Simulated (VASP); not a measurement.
Input of a VASP 6.6.1 run:

The input INCAR:

```
SYSTEM = Li
PREC = Accurate ; ENCUT = 750
EDIFF = 1E-6 ; ISMEAR = 0
SIGMA = 0.05 ; LREAL = .False.
LASPH = .True. ; NELM = 120
ALGO = Normal ; ISIF = 2
LWAVE = .False. ; LCHARG = .False.
GGA = PS ; NBANDS = 8
GGA_COMPAT = .False.
```

The input KPOINTS:

```
Automatic mesh
0
Gamma
  14 14 14
  0 0 0
```

Contents of POSCAR:

```
Li
1.0
   -1.7426700012      1.7426700012      1.7426700012
    1.7426700012     -1.7426700012      1.7426700012
    1.7426700012      1.7426700012     -1.7426700012
Li
1
Direct
    0.0000000000      0.0000000000      0.0000000000
```

Potentials or basis: VASP PAW PBE potentials, release 64 (Li_sv).

The run is started by

```console
$ cat potpaw_PBE.64/Li_sv/POTCAR > POTCAR
$ mpirun -np 1 vasp_std > vasp.out
```

Problem. Predict the pressure.

Solution. -0.7 GPa.

Problem. Estimate the band gap on the k mesh.

Solution. Zero (an odd number of electrons rules out a gap without spin polarisation).

Caveat: the PAW data sets were made with another functional, which shifts forces and pressure a little.

Run time: the PBEsol single point behind this took 15 s on one MPI rank of Intel Xeon (Emerald Rapids). The host was shared with other jobs, which can slow a run.
